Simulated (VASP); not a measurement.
# TiB (Fm-3m) in VASP: relaxation of cell and atoms with PBE

Aim: the relaxation of cell and atoms of TiB with PBE.

All numbers are computed with VASP 6.6.1; they aren't measurements. Logs are shortened: lines on timing, memory, paths and dates and some standing lists are left out, and cuts for length are marked.

### Step 1. The cell of the first run

Symmetry: Fm-3m, No. 225, cubic system. Conventional cell: a = 4.630 Å, b = 4.630 Å, c = 4.630 Å, α = 90.00°, β = 90.00°, γ = 90.00°. Ti (site symmetry m-3m) has 6 B at 2.31 Å within 3.1 Å. B (site symmetry m-3m) has 6 Ti at 2.31 Å within 3.1 Å.

### Step 2. Relaxation of cell and atoms, PBE

The input, INCAR:

```
SYSTEM = TiB
PREC = Accurate ; ENCUT = 500
EDIFF = 1E-7 ; ISMEAR = -1
SIGMA = 0.1 ; LREAL = .False.
LASPH = .True. ; NELM = 120
ALGO = Normal ; ISIF = 3
LWAVE = .False. ; LCHARG = .False.
GGA = PE ; IBRION = 2
NSW = 60 ; EDIFFG = -0.03
GGA_COMPAT = .False. ; NELMIN = 4
```

The input, KPOINTS:

```
Automatic mesh
0
Gamma
  9 9 9
  0 0 0
```

The input, POSCAR:

```
TiB
1.0
    0.0000000000      2.3150000000      2.3150000000
    2.3150000000      0.0000000000      2.3150000000
    2.3150000000      2.3150000000      0.0000000000
Ti B
1 1
Direct
    0.0000000000      0.0000000000      0.0000000000
    0.5000000000      0.5000000000      0.5000000000
```

Potentials or basis: VASP PAW PBE potentials, release 64 (Ti_sv, B).

The run is started by

```bash
> cat potpaw_PBE.64/Ti_sv/POTCAR potpaw_PBE.64/B/POTCAR > POTCAR
> mpirun -np 1 vasp_std > vasp.out
```

OUTCAR:

```text
SYSTEM = TiB
   PREC = Accurate
   ENCUT = 500
   EDIFF = 1E-7
   ISMEAR = -1
   LREAL = .False.
   LASPH = .True.
   NELM = 120
   ISIF = 3
   GGA = PE
   IBRION = 2
   NSW = 60
   EDIFFG = -0.03
   NELMIN = 4

 ion  position               nearest neighbor table
   1  0.000  0.000  0.000-   2 2.31   2 2.31   2 2.31   2 2.31   2 2.31   2 2.31
   2  0.500  0.500  0.500-   1 2.31   1 2.31   1 2.31   1 2.31   1 2.31   1 2.31

  LATTYP: Found a face centered cubic cell.
 ALAT       =     4.6300000000

  Lattice vectors:

 A1 = (   0.0000000000,   2.3150000000,   2.3150000000)
 A2 = (   2.3150000000,   0.0000000000,   2.3150000000)
 A3 = (   2.3150000000,   2.3150000000,   0.0000000000)

Analysis of symmetry for initial positions (statically):
=====================================================================
 Subroutine PRICEL returns:
 Original cell was already a primitive cell.

 Routine SETGRP: Setting up the symmetry group for a
 face centered cubic supercell.

 Subroutine GETGRP returns: Found 48 space group operations
 (whereof 48 operations were pure point group operations)
 out of a pool of 48 trial point group operations.

The static configuration has the point symmetry O_h .

Analysis of symmetry for dynamics (positions and initial velocities):
=====================================================================
 Subroutine PRICEL returns:
 Original cell was already a primitive cell.

 Routine SETGRP: Setting up the symmetry group for a
 face centered cubic supercell.

 Subroutine GETGRP returns: Found 48 space group operations
 (whereof 48 operations were pure point group operations)
 out of a pool of 48 trial point group operations.

The dynamic configuration has the point symmetry O_h .

 Subroutine INISYM returns: Found 48 space group operations
 (whereof 48 operations are pure point group operations),
 and found     1 'primitive' translations

----------------------------------------------------------------------------------------

                                     Primitive cell

  volume of cell :      24.8132

  direct lattice vectors                    reciprocal lattice vectors
     0.000000000  2.315000000  2.315000000    -0.215982721  0.215982721  0.215982721
     2.315000000  0.000000000  2.315000000     0.215982721 -0.215982721  0.215982721
     2.315000000  2.315000000  0.000000000     0.215982721  0.215982721 -0.215982721

  length of vectors
     3.273904397  3.273904397  3.273904397     0.374093047  0.374093047  0.374093047

  position of ions in fractional coordinates (direct lattice)
     0.000000000  0.000000000  0.000000000
     0.500000000  0.500000000  0.500000000

  ion indices of the primitive-cell ions
   primitive index   ion index
                 1           1
                 2           2

----------------------------------------------------------------------------------------

 KPOINTS: Automatic mesh

Automatic generation of k-mesh.
 Grid dimensions read from file:
 generate k-points for:    9    9    9

 Generating k-lattice:

  Cartesian coordinates                     Fractional coordinates (reciprocal lattice)
    -0.023998080  0.023998080  0.023998080     0.111111111  0.000000000  0.000000000
     0.023998080 -0.023998080  0.023998080     0.000000000  0.111111111  0.000000000
     0.023998080  0.023998080 -0.023998080     0.000000000  0.000000000  0.111111111

  Length of vectors
     0.041565894  0.041565894  0.041565894

  Shift w.r.t. Gamma in fractional coordinates (k-lattice)
     0.000000000  0.000000000  0.000000000

 Subroutine IBZKPT returns following result:
 ===========================================

 Found     35 irreducible k-points:

 Following reciprocal coordinates:
            Coordinates               Weight
  0.000000  0.000000  0.000000      1.000000
  0.111111  0.000000  0.000000      8.000000
  0.222222  0.000000  0.000000      8.000000
  0.333333  0.000000  0.000000      8.000000
  0.444444  0.000000  0.000000      8.000000
  0.111111  0.111111  0.000000      6.000000
[... 16 lines left out ...]
 -0.333333  0.333333  0.000000     12.000000
  0.444444  0.444444  0.000000      6.000000
 [... further k-points ...]
   k-points           NKPTS =     35   k-points in BZ     NKDIM =     35   number of bands    NBANDS=     11
   number of dos      NEDOS =    301   number of ions     NIONS =      2
   total plane-waves  NPLWV =  13824
   dimension x,y,z NGX =    24 NGY =   24 NGZ =   24
   dimension x,y,z NGXF=    48 NGYF=   48 NGZF=   48
   ions per type =               1   1
   NGX,Y,Z   is equivalent  to a cutoff of  12.19, 12.19, 12.19 a.u.
   NGXF,Y,Z  is equivalent  to a cutoff of  24.37, 24.37, 24.37 a.u.
 SYSTEM =  TiB
   PREC   = accura    normal or accurate (medium, high low for compatibility)
   ISTART =      0    job   : 0-new  1-cont  2-samecut
   ICHARG =      2    charge: 1-file 2-atom 10-const
   ISPIN  =      1    spin polarized calculation?
   LNONCOLLINEAR =      F non collinear calculations
   LSORBIT =      F    spin-orbit coupling
   LASPH  =      T    aspherical Exc in radial PAW
   ENCUT  =  500.0 eV  36.75 Ry    6.06 a.u.   5.97  5.97  5.97*2*pi/ulx,y,z
   NELM   =    120;   NELMIN=  4; NELMDL= -5     # of ELM steps
   EDIFF  = 0.1E-06   stopping-criterion for ELM
   LREAL  =      F    real-space projection
   EDIFFG = -.3E-01   stopping-criterion for IOM
   NSW    =     60    number of steps for IOM
   IBRION =      2    ionic relax: 0-MD 1-quasi-New 2-CG
   NFREE  =      1    steps in history (QN), initial steepest desc. (CG)
   ISIF   =      3    stress and relaxation
   ISYM   =      2    0-nonsym 1-usesym 2-fastsym
   POTIM  = 0.5000    time-step for ionic-motion
   TEBEG  =    0.0;   TEEND  =   0.0 temperature during run
   PSTRESS=    0.0 pullay stress
   NELECT =      15.0000    total number of electrons
   NUPDOWN=      -1.0000    fix difference up-down
   EMIN   =  10.00;   EMAX   =-10.00  energy-range for DOS
   EFERMI =   0.00;   METHOD = LEGACY
   ISMEAR =    -1;   SIGMA  =   0.10  broadening in eV -4-tet -1-fermi 0-gaus
   EFERMI_NEDOS =   21; number of points for ismear=-14 and -15
   IALGO  =     38    algorithm
   IMIX   =      4    mixing-type and parameters
     AMIX     =   0.40;   BMIX     =  1.00
     AMIX_MAG =   1.60;   BMIX_MAG =  1.00
  volume/ion in A,a.u.               =      12.41        83.72
  Fermi-wavevector in a.u.,A,eV,Ry     =   1.384238  2.615831 26.070344  1.916116
  Thomas-Fermi vector in A             =   2.508761
   LORBIT       =      0    0 simple, 1 ext, 2 COOP (PROOUT), +10 PAW based schemes
   GGA     = PE    functional components
   LHFCALC =     F    Hartree Fock is set to
   AEXX    =    0.0000 exact exchange contribution
   IVDW    =     0    specifies the selected vdW correction
   LEPSILON=     F    determine dielectric tensor
   LRPA    =     F    only Hartree local field effects (RPA)
 conjugate gradient relaxation of ions
 non-spin polarized calculation
  energy-cutoff  :      500.00
  volume of cell :       24.81
 maximum number of plane-waves:       642
   NGX = 11   NGY = 11   NGZ = 11

--------------------------------------- Ionic step        1  -------------------------------------------

 number of electron      14.9999995 magnetization

 Free energy of the ion-electron system (eV)
  ---------------------------------------------------
  ext. energy  EPLUGINS =         0.00000000
  ---------------------------------------------------
  free energy    TOTEN  =       -15.15128575 eV

  energy without entropy =      -15.10999569  energy(sigma->0) =      -15.13064072

------------------------ aborting loop because EDIFF is reached ----------------------------------------

  FORCE on cell =-STRESS in cart. coord.  units (eV):
  Direction    XX          YY          ZZ          XY          YZ          ZX
  --------------------------------------------------------------------------------------
  -------------------------------------------------------------------------------------
  Total       -1.5217522     -1.5217522     -1.5217522      0.0000000      0.0000000      0.0000000
  in kB      -98.2588207    -98.2588207    -98.2588207      0.0000000      0.0000000      0.0000000
  external PRESSURE =     -98.2588207 kB  Pullay stress =       0.0000000 kB

 VOLUME and BASIS-vectors are now :
 -----------------------------------------------------------------------------
  energy-cutoff  :      500.00
  volume of cell :       24.81
      direct lattice vectors                 reciprocal lattice vectors
     0.000000000  2.315000000  2.315000000    -0.215982721  0.215982721  0.215982721
     2.315000000  0.000000000  2.315000000     0.215982721 -0.215982721  0.215982721
     2.315000000  2.315000000  0.000000000     0.215982721  0.215982721 -0.215982721
[... 37 lines left out ...]
 POSITION                                       TOTAL-FORCE (eV/Angst)
 -----------------------------------------------------------------------------------
      0.00000      0.00000      0.00000        -0.000000     -0.000000     -0.000000
      2.23002      2.23002      2.23002         0.000000      0.000000      0.000000
 -----------------------------------------------------------------------------------
    total drift:                                0.000000     -0.000000     -0.000000

  FREE ENERGIE OF THE ION-ELECTRON SYSTEM (eV)
  ---------------------------------------------------
  free  energy   TOTEN  =       -15.1715728155 eV

  energy  without entropy=      -15.1363564999  energy(sigma->0) =      -15.15396466

--------------------------------------- Ionic step        3  -------------------------------------------

 number of electron      15.0000003 magnetization

 Free energy of the ion-electron system (eV)
  ---------------------------------------------------
  ext. energy  EPLUGINS =         0.00000000
  ---------------------------------------------------
  free energy    TOTEN  =       -15.20126268 eV

  energy without entropy =      -15.16362529  energy(sigma->0) =      -15.18244398

 E-fermi :   7.1792     XC(G=0): -11.9241

 val. band max:        7.1512361309   @ k =   0.3333   0.1111   0.0000
 cond. band min:       7.2141096865   @ k =   0.4444   0.2222   0.0000
 fundamental gap:      0.0628735556
 Fermi energy:         7.1792322866

 k-point     1 :       0.0000    0.0000    0.0000
  band No.  band energies     occupation
      1     -48.6435      2.00000
      2     -24.7607      2.00000
      3     -24.7607      2.00000
      4     -24.7607      2.00000
      5      -1.8025      2.00000
      6       8.6110      0.00000
      7       8.6110      0.00000
      8       8.6110      0.00000
      9       9.4449      0.00000
     10       9.4449      0.00000
     11      11.6335      0.00000

 k-point     2 :       0.1111    0.0000    0.0000
  band No.  band energies     occupation
      1     -48.6388      2.00000
      2     -24.7972      2.00000
      3     -24.7646      2.00000
      4     -24.7646      2.00000
      5      -1.5306      2.00000
      6       8.0592      0.00030
      7       8.4113      0.00001
      8       8.4113      0.00001
      9       9.0524      0.00000
     10       9.0524      0.00000
     11      11.6354      0.00000
[... 295 lines left out ...]
 k-point    24 :       0.4444    0.4444    0.0000
  band No.  band energies     occupation
      1     -48.5913      2.00000
      2     -25.0315      2.00000
      3     -24.8663      2.00000
      4     -24.8663      2.00000
      5       1.2902      2.00000
      6       5.1703      2.00000
      7       6.6087      1.99337
      8       9.1623      0.00000
      9       9.1623      0.00000
     10      10.2819      0.00000
     11      11.2535      0.00000

 [... further k-points ...]

------------------------ aborting loop because EDIFF is reached ----------------------------------------

  FORCE on cell =-STRESS in cart. coord.  units (eV):
  Direction    XX          YY          ZZ          XY          YZ          ZX
  --------------------------------------------------------------------------------------
  -------------------------------------------------------------------------------------
  Total       -0.0067360     -0.0067360     -0.0067360     -0.0000000     -0.0000000      0.0000000
  in kB       -0.4636910     -0.4636910     -0.4636910     -0.0000000     -0.0000000      0.0000000
  external PRESSURE =      -0.4636910 kB  Pullay stress =       0.0000000 kB

 VOLUME and BASIS-vectors are now :
 -----------------------------------------------------------------------------
  energy-cutoff  :      500.00
  volume of cell :       23.27
      direct lattice vectors                 reciprocal lattice vectors
     0.000000000  2.266126894  2.266126894    -0.220640778  0.220640778  0.220640778
     2.266126894  0.000000000  2.266126894     0.220640778 -0.220640778  0.220640778
     2.266126894  2.266126894  0.000000000     0.220640778  0.220640778 -0.220640778

 POSITION                                       TOTAL-FORCE (eV/Angst)
 -----------------------------------------------------------------------------------
      0.00000      0.00000      0.00000        -0.000000     -0.000000     -0.000000
      2.26613      2.26613      2.26613         0.000000      0.000000      0.000000
 -----------------------------------------------------------------------------------
    total drift:                                0.000000     -0.000000     -0.000000

  FREE ENERGIE OF THE ION-ELECTRON SYSTEM (eV)
  ---------------------------------------------------
  free  energy   TOTEN  =       -15.2012626821 eV

  energy  without entropy=      -15.1636252872  energy(sigma->0) =      -15.18244398

 reached required accuracy - stopping structural energy minimisation
```

It took 26 s on 1 thread of Intel Xeon (Emerald Rapids), shared host; peak memory 0.14 GiB.

Results:

| Item | Value |
| --- | --- |
| Free energy | -15.2013 eV |
| Relaxed volume | 11.64 Å³/atom |
| Relaxed cell | a = 3.205 Å, b = 3.205 Å, c = 3.205 Å, α = 60.00°, β = 60.00°, γ = 60.00° |
| Space group after relaxing (to 0.1 Å) | Fm-3m (No. 225) |
| Energy gained by relaxing | 25.0 meV/atom |
| Ionic steps | 3 |
| Pressure after relaxing | 0.0 GPa |
| Band gap on the k mesh | zero (an odd number of electrons rules out a gap without spin polarisation) |

Step by step:
```tsv
step	energy change (eV)	largest force (eV/Å)	pressure (GPa)	volume (Å³)
1	0.0000	0.0000	-9.83	24.81
2	-0.0203	0.0000	9.10	22.18
3	-0.0500	0.0000	-0.05	23.27
```

Final structure:
```yaml
crystal:
  lattice:
    - [0.00000, 2.26613, 2.26613]
    - [2.26613, 0.00000, 2.26613]
    - [2.26613, 2.26613, 0.00000]
  atoms:
    - { symbol: Ti, position: [0.00000, 0.00000, 0.00000] }
    - { symbol: B, position: [0.50000, 0.50000, 0.50000] }
```

Caveat: an odd number of electrons without spin polarisation forces a metal; a magnetic or distorted state may lie lower.

The gap in the log of VASP goes by the Fermi energy; the results here count the filled bands.